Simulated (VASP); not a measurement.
**Ga4As3P: single point with PBE**

Ga4As3P:

```
CELL_PARAMETERS angstrom
5.61152 0.00000 0.00000
0.00000 5.61152 0.00000
0.00000 0.00000 5.61152
ATOMIC_POSITIONS crystal
P 0.00000 0.00000 0.00000
Ga 0.75434 0.75434 0.75434
Ga 0.24566 0.24566 0.75434
Ga 0.24566 0.75434 0.24566
Ga 0.75434 0.24566 0.24566
As 0.50000 0.50000 0.00000
As 0.50000 0.00000 0.50000
As 0.00000 0.50000 0.50000
```

```json
{
 "Program": "VASP 6.6.1",
 "Task": "single point",
 "Functional": "PBE",
 "Potentials or basis": "VASP PAW PBE potentials, release 64 (P, Ga_d, As)",
 "Cutoff": "520 eV",
 "k mesh": "4 × 4 × 4",
 "Occupations": "fermi-dirac, width 0.02 eV",
 "Spin": "no spin polarisation",
 "Dipole correction": "no",
 "Further INCAR settings": "ALGO = Normal; EDIFF = 1e-06; NBANDS = 46"
}
```

```json
{
  "Pressure": "2.8 GPa",
  "Largest force": "0.062 eV/Å",
  "Band gap on the k mesh": "0.78 eV"
}
```

Forces on the atoms (eV/Å):
```
P    0.000  0.000  0.000
Ga   0.036  0.036  0.036
Ga  -0.036 -0.036  0.036
Ga  -0.036  0.036 -0.036
Ga   0.036 -0.036 -0.036
As   0.000  0.000  0.000
As   0.000  0.000  0.000
As   0.000  0.000  0.000
```

Levels at points of the mesh, in eV from the valence-band top:
| k point | band 32 | band 33 | band 34 | band 35 | band 36 | band 37 | band 38 | band 39 | band 40 | band 41 |
| --- | --- | --- | --- | --- | --- | --- | --- | --- | --- | --- |
| (0.00, 0.00, 0.00) | -2.61 | -2.61 | 0.00 | 0.00 | 0.00 | 0.78 | 1.38 | 1.38 | 1.67 | 1.67 |
| (0.50, 0.00, 0.00) | -3.32 | -1.81 | -1.81 | -1.56 | -1.56 | 1.92 | 2.11 | 3.32 | 3.34 | 4.62 |
| (0.50, 0.50, 0.00) | -3.25 | -1.36 | -1.36 | -1.15 | -1.01 | 2.61 | 2.77 | 2.94 | 2.94 | 5.37 |
| (0.50, 0.50, 0.50) | -1.05 | -1.05 | -1.05 | -0.94 | -0.94 | 1.12 | 1.12 | 1.12 | 1.16 | 4.42 |

Wall time 47 s on 1 thread of Intel(R) Xeon(R) 6975P-C (Granite Rapids), with other jobs on the host, peak memory 0.28 GiB.

Caveat: semilocal functionals underestimate gaps, and a narrow one can read as zero. A k mesh can miss the band edges.
